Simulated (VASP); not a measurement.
# Mo in VASP: a series of runs

The runs below take Mo through relaxation of the atoms, single point, with LDA.

Everything below comes from runs of VASP 6.6.1. Logs are shortened: lines on timing, memory, paths and dates and some standing lists are left out, and cuts for length are marked.

## 1. The cell of the first run

The cell holds a slab with vacuum, 5 atoms: a = 2.694 Å, b = 2.694 Å, c = 24.800 Å, α = 90.00°, β = 90.00°, γ = 109.47°.

## 2. Relaxation of the atoms, LDA

Input file INCAR:

```
SYSTEM = Mo
PREC = Accurate
ENCUT = 520
EDIFF = 1E-7
ISMEAR = -1
SIGMA = 0.05
LREAL = .FALSE.
LASPH = .TRUE.
NELM = 80
ALGO = Normal
ISIF = 2
LWAVE = .FALSE.
LCHARG = .FALSE.
LDIPOL = .TRUE.
IDIPOL = 3
DIPOL = 0.5 0.5 0.500
IBRION = 2
NSW = 60
EDIFFG = -0.01
KPAR = 4
```

Input file KPOINTS:

```
regular mesh
0
G
  13 13 1
  0 0 0
```

Input file POSCAR:

```
Mo
1.0
    2.6943125793      0.0000000000      0.0000000000
   -0.8981041931      2.5402222606      0.0000000000
    0.0000000000      0.0000000000     24.7996000000
Mo
5
Direct
    0.0000000000      0.0000000000      0.3225860896
    0.5000000000      0.5000000000      0.4112930445
    0.0000000000      0.0000000000      0.5000000000
    0.5000000000      0.5000000000      0.5887069555
    0.0000000000      0.0000000000      0.6774139104
```

Potentials or basis: VASP PAW LDA potentials, release 64 (Mo_sv).

Launch:

```console
> cat potpaw_LDA.64/Mo_sv/POTCAR > POTCAR
> mpirun -np 4 vasp_std > vasp.out
```

OUTCAR:

```text
SYSTEM = Mo
   PREC = Accurate
   ENCUT = 520
   EDIFF = 1E-7
   ISMEAR = -1
   LREAL = .FALSE.
   LASPH = .TRUE.
   NELM = 80
   ISIF = 2
   IBRION = 2
   NSW = 60
   EDIFFG = -0.01

 ion  position               nearest neighbor table
   1  0.000  0.000  0.323-   2 2.69   2 2.69   2 3.11   2 3.11
   2  0.500  0.500  0.411-   1 2.69   1 2.69   3 2.69   3 2.69   1 3.11   1 3.11   3 3.11   3 3.11

   3  0.000  0.000  0.500-   2 2.69   4 2.69   2 2.69   4 2.69   2 3.11   4 3.11   2 3.11   4 3.11

   4  0.500  0.500  0.589-   5 2.69   5 2.69   3 2.69   3 2.69   5 3.11   5 3.11   3 3.11   3 3.11

   5  0.000  0.000  0.677-   4 2.69   4 2.69   4 3.11   4 3.11

  LATTYP: Found a base centered orthorhombic cell.
 ALAT       =     3.1111241859
 B/A-ratio  =     1.4142135624
 C/A-ratio  =     7.9712664999

  Lattice vectors:

 A1 = (   2.6943125793,   0.0000000000,   0.0000000000)
 A2 = (  -0.8981041931,   2.5402222606,   0.0000000000)
 A3 = (   0.0000000000,   0.0000000000,  24.7996000000)

Analysis of symmetry for initial positions (statically):
=====================================================================
 Subroutine PRICEL returns:
 Original cell was already a primitive cell.

 Routine SETGRP: Setting up the symmetry group for a
 base centered orthorhombic supercell.

 Subroutine GETGRP returns: Found  8 space group operations
 (whereof  8 operations were pure point group operations)
 out of a pool of  8 trial point group operations.

The static configuration has the point symmetry D_2h.

Analysis of symmetry for dynamics (positions and initial velocities):
=====================================================================
 Subroutine PRICEL returns:
 Original cell was already a primitive cell.

 Routine SETGRP: Setting up the symmetry group for a
 base centered orthorhombic supercell.

 Subroutine GETGRP returns: Found  8 space group operations
 (whereof  8 operations were pure point group operations)
 out of a pool of  8 trial point group operations.

The dynamic configuration has the point symmetry D_2h.

 Subroutine INISYM returns: Found  8 space group operations
 (whereof  8 operations are pure point group operations),
 and found     1 'primitive' translations

----------------------------------------------------------------------------------------

                                     Primitive cell

  volume of cell :     169.7323

  direct lattice vectors                    reciprocal lattice vectors
     2.694312579  0.000000000  0.000000000     0.371152185  0.131222113  0.000000000
    -0.898104193  2.540222261  0.000000000     0.000000000  0.393666340  0.000000000
     0.000000000  0.000000000 24.799600000     0.000000000  0.000000000  0.040323231

  length of vectors
     2.694312579  2.694312579 24.799600000     0.393666340  0.393666340  0.040323231

  position of ions in fractional coordinates (direct lattice)
     0.000000000  0.000000000  0.322586090
     0.500000000  0.500000000  0.411293044
     0.000000000  0.000000000  0.500000000
     0.500000000  0.500000000  0.588706956
     0.000000000  0.000000000  0.677413910

  ion indices of the primitive-cell ions
   primitive index   ion index
                 1           1
                 2           2
                 3           3
                 4           4
                 5           5

----------------------------------------------------------------------------------------

 KPOINTS: regular mesh

Automatic generation of k-mesh.
 Grid dimensions read from file:
 generate k-points for:   13   13    1

 Generating k-lattice:

  Cartesian coordinates                     Fractional coordinates (reciprocal lattice)
     0.028550168  0.010094009  0.000000000     0.076923077 -0.000000000  0.000000000
     0.000000000  0.030282026  0.000000000     0.000000000  0.076923077  0.000000000
     0.000000000  0.000000000  0.040323231     0.000000000  0.000000000  1.000000000

  Length of vectors
     0.030282026  0.030282026  0.040323231

  Shift w.r.t. Gamma in fractional coordinates (k-lattice)
     0.000000000  0.000000000  0.000000000

 Subroutine IBZKPT returns following result:
 ===========================================

 Found     49 irreducible k-points:

 Following reciprocal coordinates:
            Coordinates               Weight
  0.000000  0.000000  0.000000      1.000000
  0.076923  0.000000  0.000000      4.000000
  0.153846  0.000000  0.000000      4.000000
  0.230769  0.000000  0.000000      4.000000
  0.307692  0.000000  0.000000      4.000000
  0.384615 -0.000000  0.000000      4.000000
[... 16 lines left out ...]
  0.384615  0.153846  0.000000      4.000000
  0.461538  0.153846  0.000000      4.000000
 [... further k-points ...]
   k-points           NKPTS =     49   k-points in BZ     NKDIM =     49   number of bands    NBANDS=     42
   number of dos      NEDOS =    301   number of ions     NIONS =      5
   total plane-waves  NPLWV =  76800
   dimension x,y,z NGX =    20 NGY =   20 NGZ =  192
   dimension x,y,z NGXF=    40 NGYF=   40 NGZF=  384
   ions per type =               5
   NGX,Y,Z   is equivalent  to a cutoff of  12.34, 12.34, 12.87 a.u.
   NGXF,Y,Z  is equivalent  to a cutoff of  24.68, 24.68, 25.74 a.u.
 SYSTEM =  Mo
   PREC   = accura    normal or accurate (medium, high low for compatibility)
   ISTART =      0    job   : 0-new  1-cont  2-samecut
   ICHARG =      2    charge: 1-file 2-atom 10-const
   ISPIN  =      1    spin polarized calculation?
   LNONCOLLINEAR =      F non collinear calculations
   LSORBIT =      F    spin-orbit coupling
   LASPH  =      T    aspherical Exc in radial PAW
   ENCUT  =  520.0 eV  38.22 Ry    6.18 a.u.   5.01  5.01 46.11*2*pi/ulx,y,z
   NELM   =     80;   NELMIN=  2; NELMDL= -5     # of ELM steps
   EDIFF  = 0.1E-06   stopping-criterion for ELM
   LREAL  =      F    real-space projection
   EDIFFG = -.1E-01   stopping-criterion for IOM
   NSW    =     60    number of steps for IOM
   IBRION =      2    ionic relax: 0-MD 1-quasi-New 2-CG
   NFREE  =      1    steps in history (QN), initial steepest desc. (CG)
   ISIF   =      2    stress and relaxation
   ISYM   =      2    0-nonsym 1-usesym 2-fastsym
   POTIM  = 0.5000    time-step for ionic-motion
   TEBEG  =    0.0;   TEEND  =   0.0 temperature during run
   PSTRESS=    0.0 pullay stress
   NELECT =      70.0000    total number of electrons
   NUPDOWN=      -1.0000    fix difference up-down
   EMIN   =  10.00;   EMAX   =-10.00  energy-range for DOS
   EFERMI =   0.00;   METHOD = LEGACY
   ISMEAR =    -1;   SIGMA  =   0.05  broadening in eV -4-tet -1-fermi 0-gaus
   EFERMI_NEDOS =   21; number of points for ismear=-14 and -15
   IALGO  =     38    algorithm
   IMIX   =      4    mixing-type and parameters
     AMIX     =   0.40;   BMIX     =  1.00
     AMIX_MAG =   1.60;   BMIX_MAG =  1.00
  volume/ion in A,a.u.               =      33.95       229.08
  Fermi-wavevector in a.u.,A,eV,Ry     =   1.218576  2.302775 20.203674  1.484928
  Thomas-Fermi vector in A             =   2.353858
   LORBIT       =      0    0 simple, 1 ext, 2 COOP (PROOUT), +10 PAW based schemes
   GGA     = CA    functional components
   LHFCALC =     F    Hartree Fock is set to
   AEXX    =    0.0000 exact exchange contribution
   IVDW    =     0    specifies the selected vdW correction
   LEPSILON=     F    determine dielectric tensor
   LRPA    =     F    only Hartree local field effects (RPA)
 conjugate gradient relaxation of ions
 non-spin polarized calculation
  energy-cutoff  :      520.00
  volume of cell :      169.73
 maximum number of plane-waves:      4615
   NGX =  9   NGY =  9   NGZ = 93

--------------------------------------- Ionic step        1  -------------------------------------------

 number of electron      69.9999988 magnetization

 Free energy of the ion-electron system (eV)
  ---------------------------------------------------
  ext. energy  EPLUGINS =         0.00000000
  ---------------------------------------------------
  free energy    TOTEN  =       -57.87985644 eV

  energy without entropy =      -57.84129181  energy(sigma->0) =      -57.86057413

------------------------ aborting loop because EDIFF is reached ----------------------------------------

  FORCE on cell =-STRESS in cart. coord.  units (eV):
  Direction    XX          YY          ZZ          XY          YZ          ZX
  --------------------------------------------------------------------------------------
  -------------------------------------------------------------------------------------
  Total       -4.5761365     -4.2599607     -2.4994461      0.4471401      0.0000000      0.0000000
  in kB      -43.1961636    -40.2116413    -23.5933704      4.2207519      0.0000000      0.0000000
  external PRESSURE =     -35.6670585 kB  Pullay stress =       0.0000000 kB
[... 221 lines left out ...]
--------------------------------------- Ionic step        7  -------------------------------------------

 number of electron      69.9999994 magnetization

 dipolmoment           0.000000      0.000000      0.000000 electrons x Angstroem

------------------------ aborting loop because EDIFF is reached ----------------------------------------

  FORCE on cell =-STRESS in cart. coord.  units (eV):
  Direction    XX          YY          ZZ          XY          YZ          ZX
  --------------------------------------------------------------------------------------
  -------------------------------------------------------------------------------------
  Total       -2.5801237     -2.4708103     -0.0538938      0.1545926      0.0000000      0.0000000
  in kB      -24.3549221    -23.3230645     -0.5087273      1.4592670      0.0000000      0.0000000
  external PRESSURE =     -16.0622380 kB  Pullay stress =       0.0000000 kB
[... 26 lines left out ...]
--------------------------------------- Ionic step        8  -------------------------------------------

 number of electron      69.9999995 magnetization

 dipolmoment           0.000000      0.000000     -0.000000 electrons x Angstroem

 Free energy of the ion-electron system (eV)
  ---------------------------------------------------
  ext. energy  EPLUGINS =         0.00000000
  ---------------------------------------------------
  free energy    TOTEN  =       -57.94170427 eV

  energy without entropy =      -57.90660368  energy(sigma->0) =      -57.92415397

 E-fermi :   3.2142     XC(G=0):  -6.9773

 val. band max:        3.2003195737   @ k =  -0.2308   0.0769   0.0000
 cond. band min:       3.2189395354   @ k =  -0.4615   0.3077   0.0000
 fundamental gap:      0.0186199617
 Fermi energy:         3.2141987764

 k-point     1 :       0.0000    0.0000    0.0000
  band No.  band energies     occupation
      1     -57.7754      2.00000
      2     -57.7102      2.00000
      3     -57.5687      2.00000
      4     -57.3980      2.00000
      5     -57.3900      2.00000
      6     -32.6418      2.00000
[... 1069 lines left out ...]
     41       5.2683      0.00000
     42       5.5475      0.00000

 [... further k-points ...]

------------------------ aborting loop because EDIFF is reached ----------------------------------------

 vacuum level on the upper side and lower side of the slab       (xc-potential included)        -0.009        -0.009

  FORCE on cell =-STRESS in cart. coord.  units (eV):
  Direction    XX          YY          ZZ          XY          YZ          ZX
  --------------------------------------------------------------------------------------
  -------------------------------------------------------------------------------------
  Total       -2.5396579     -2.4348507     -0.0228791      0.1482198      0.0000000      0.0000000
  in kB      -23.9729472    -22.9836259     -0.2159656      1.3991115      0.0000000      0.0000000
  external PRESSURE =     -15.7241796 kB  Pullay stress =       0.0000000 kB
[... 20 lines left out ...]
  FREE ENERGIE OF THE ION-ELECTRON SYSTEM (eV)
  ---------------------------------------------------
  free  energy   TOTEN  =       -57.9417042702 eV

  energy  without entropy=      -57.9066036770  energy(sigma->0) =      -57.92415397

 reached required accuracy - stopping structural energy minimisation

 vacuum level on the upper side and lower side of the slab         8.027         8.027
```

Run time: 6.4 min. Hardware: 4 MPI ranks of Intel Xeon 6975P-C (Granite Rapids), shared host; peak memory 0.36 GiB.

What came out:

```yaml
Free_energy: -57.9417 eV
Energy_gained_by_relaxing: 12.4 meV/atom
Ionic_steps: 8
Band_gap_on_the_k_mesh: zero (bands 35 and 36 overlap by 2.35 eV)
```

Step by step:
```tsv
step	energy change (eV)	largest force (eV/Å)	pressure (GPa)
1	0.0000	0.6543	-3.57
2	-0.0502	0.2661	-2.82
3	-0.0541	0.1168	-2.49
4	-0.0567	0.1022	-2.32
5	-0.0612	0.0572	-1.79
6	-0.0618	0.0347	-1.53
7	-0.0618	0.0301	-1.61
8	-0.0618	0.0007	-1.57
```

Final structure:
```yaml
crystal:
  lattice:
    - [2.69431, 0.00000, 0.00000]
    - [-0.89810, 2.54022, 0.00000]
    - [0.00000, 0.00000, 24.79960]
  atoms:
    - { symbol: Mo, position: [0.00000, 0.00000, 0.32576] }
    - { symbol: Mo, position: [0.50000, 0.50000, 0.41065] }
    - { symbol: Mo, position: [0.00000, 0.00000, 0.50000] }
    - { symbol: Mo, position: [0.50000, 0.50000, 0.58935] }
    - { symbol: Mo, position: [0.00000, 0.00000, 0.67424] }
```

Levels at points of the mesh, in eV from the Fermi level:
```
           k point  band 31  band 32  band 33  band 34  band 35  band 36  band 37  band 38  band 39  band 40
(0.00, 0.00, 0.00)    -1.56    -1.41    -1.38    -1.24    -0.92    -0.39     0.53     1.09     1.27     1.34
```

## 3. Relaxation of the atoms, LDA

Input file INCAR:

```
ALGO     = Normal         # electronic algorithm
DIPOL    = 0.5 0.5 0.500
EDIFF    = 1E-6           # SCF threshold, eV
EDIFFG   = -0.01          # ionic threshold
ENCUT    = 520            # plane-wave cutoff, eV
IBRION   = 2              # ionic algorithm
IDIPOL   = 3            
ISIF     = 2              # what is computed and relaxed
ISMEAR   = -1             # smearing method
KPAR     = 4            
LASPH    = True           # aspherical terms in the spheres
LCHARG   = False          # write CHGCAR
LDIPOL   = True         
LREAL    = False          # projectors in reciprocal space
LWAVE    = False          # write WAVECAR
NELM     = 60             # most SCF steps
NSW      = 32             # ionic steps
PREC     = Accurate       # precision mode
SIGMA    = 0.05           # smearing width, eV
```

Input file KPOINTS:

```
k-points
0
Gamma
  13 13 1
```

Input file POSCAR:

```
Mo
1.0
    2.6943125793      0.0000000000      0.0000000000
   -0.8981041931      2.5402222606      0.0000000000
    0.0000000000      0.0000000000     24.7996000000
Mo
5
Direct
    0.0000000000      0.0000000000      0.3262445383
    0.5000000000      0.5000000000      0.4108297544
    0.0000000000      0.0000000000      0.4999999980
    0.5000000000      0.5000000000      0.5891702487
    0.0000000000      0.0000000000      0.6737554606
```

Potentials or basis: VASP PAW LDA potentials, release 64 (Mo_sv).

Launch:

```console
> cat potpaw_LDA.64/Mo_sv/POTCAR > POTCAR
> mpirun -np 4 vasp_std > vasp.out
```

Run time: 3 min. Hardware: 4 MPI ranks of Intel Xeon 6975P-C (Granite Rapids), shared host; peak memory 0.37 GiB.

The run converged. Its results:

```
Free energy               : -57.9417 eV
Energy gained by relaxing : 0.1 meV/atom
Ionic steps               : 5
Band gap on the k mesh    : zero (bands 35 and 36 overlap by 2.35 eV)
```

The path:
```
step  energy change (eV)  largest force (eV/Å)  pressure (GPa)
   1              0.0000                0.0669           -1.26
   2             -0.0003                0.0337           -1.36
   3             -0.0004                0.0409           -1.41
   4             -0.0006                0.0278           -1.46
   5             -0.0007                0.0005           -1.56
```

Final structure:
```xyz
5
Lattice="2.6943 0.0000 0.0000 -0.8981 2.5402 0.0000 0.0000 0.0000 24.7996" Properties=species:S:1:pos:R:3 pbc="T T T"
Mo    0.0000    0.0000    8.0789
Mo    0.8981    1.2701   10.1842
Mo    0.0000    0.0000   12.3998
Mo    0.8981    1.2701   14.6154
Mo    0.0000    0.0000   16.7207
```

Levels at points of the mesh, in eV from the Fermi level:
```
           k point  band 31  band 32  band 33  band 34  band 35  band 36  band 37  band 38  band 39  band 40
(0.00, 0.00, 0.00)    -1.56    -1.41    -1.38    -1.24    -0.92    -0.39     0.53     1.09     1.27     1.33
```

## 4. Single point, LDA

Input file INCAR:

```
SYSTEM = Mo
PREC = Accurate
ENCUT = 520
EDIFF = 1E-7
ISMEAR = -1
SIGMA = 0.05
LREAL = .FALSE.
LASPH = .TRUE.
NELM = 60
ALGO = Normal
ISIF = 2
LWAVE = .FALSE.
LCHARG = .FALSE.
LDIPOL = .TRUE.
IDIPOL = 3
DIPOL = 0.5 0.5 0.500
NBANDS = 43
```

Input file KPOINTS:

```
Automatic mesh
0
G
  13 13 1
  0 0 0
```

Input file POSCAR:

```
Mo
1.0
    2.6943125793      0.0000000000      0.0000000000
   -0.8981041931      2.5402222606      0.0000000000
    0.0000000000      0.0000000000     24.7996000000
Mo
5
Direct
    0.0000000000      0.0000000000      0.3225860896
    0.5000000000      0.5000000000      0.4112930445
    0.0000000000      0.0000000000      0.5000000000
    0.5000000000      0.5000000000      0.5887069555
    0.0000000000      0.0000000000      0.6774139104
```

Launch:

```console
> cat potpaw_LDA.64/Mo_sv/POTCAR > POTCAR
> mpirun -np 1 vasp_std > vasp.out
```

Run time: 10 min. Hardware: 1 thread of Intel Xeon 8259CL, shared host; peak memory 0.37 GiB.

The run converged. Its results:

```
Free energy            : -57.8799 eV
Largest force          : 0.654 eV/Å
Band gap on the k mesh : zero (bands 35 and 36 overlap by 2.35 eV)
```

Forces in eV/Å, atoms in the order of the input:
```
Mo   0.000  0.000  0.607
Mo   0.000  0.000 -0.654
Mo   0.000  0.000  0.000
Mo   0.000  0.000  0.654
Mo   0.000  0.000 -0.607
```

Levels at points of the mesh, in eV from the Fermi level:
```
           k point  band 31  band 32  band 33  band 34  band 35  band 36  band 37  band 38  band 39  band 40
(0.00, 0.00, 0.00)    -1.62    -1.57    -1.49    -1.14    -0.85    -0.11     0.35     1.09     1.25     1.36
```

## 5. Single point, LDA

Input file INCAR:

```
SYSTEM = Mo
PREC = Accurate
ENCUT = 520
EDIFF = 1E-6
ISMEAR = -1
SIGMA = 0.05
LREAL = .False.
LASPH = .True.
NELM = 80
ALGO = Normal
ISIF = 2
LWAVE = .False.
LCHARG = .False.
LDIPOL = .True.
IDIPOL = 3
DIPOL = 0.5 0.5 0.500
GGA = CA
NBANDS = 43
```

Input file KPOINTS:

```
Automatic mesh
0
Gamma
  13 13 1
  0 0 0
```

Input file POSCAR:

```
Mo
1.0
    2.6943125793      0.0000000000      0.0000000000
   -0.8981041931      2.5402222606      0.0000000000
    0.0000000000      0.0000000000     24.7996000000
Mo
5
Direct
    0.0000000000      0.0000000000      0.3262445383
    0.5000000000      0.5000000000      0.4108297544
    0.0000000000      0.0000000000      0.4999999980
    0.5000000000      0.5000000000      0.5891702487
    0.0000000000      0.0000000000      0.6737554606
```

Launch:

```console
> cat potpaw_LDA.64/Mo_sv/POTCAR > POTCAR
> mpirun -np 1 vasp_std > vasp.out
```

It took 10 min on 1 thread of Intel Xeon 8259CL, shared host; peak memory 0.37 GiB.

The run converged. Its results:

| Property | Result |
| --- | --- |
| Free energy | -57.9410 eV |
| Largest force | 0.067 eV/Å |
| Band gap on the k mesh | zero (bands 35 and 36 overlap by 2.35 eV) |

Forces in eV/Å, atoms in the order of the input:
```
Mo   0.000  0.000 -0.067
Mo   0.000  0.000  0.020
Mo   0.000  0.000  0.000
Mo   0.000  0.000 -0.020
Mo   0.000  0.000  0.067
```

Levels at points of the mesh, in eV from the Fermi level:
```
           k point  band 33  band 34  band 35  band 36  band 37  band 38
(0.00, 0.00, 0.00)    -1.37    -1.27    -0.92    -0.42     0.55     1.08
```

[end of part 1 of 2]
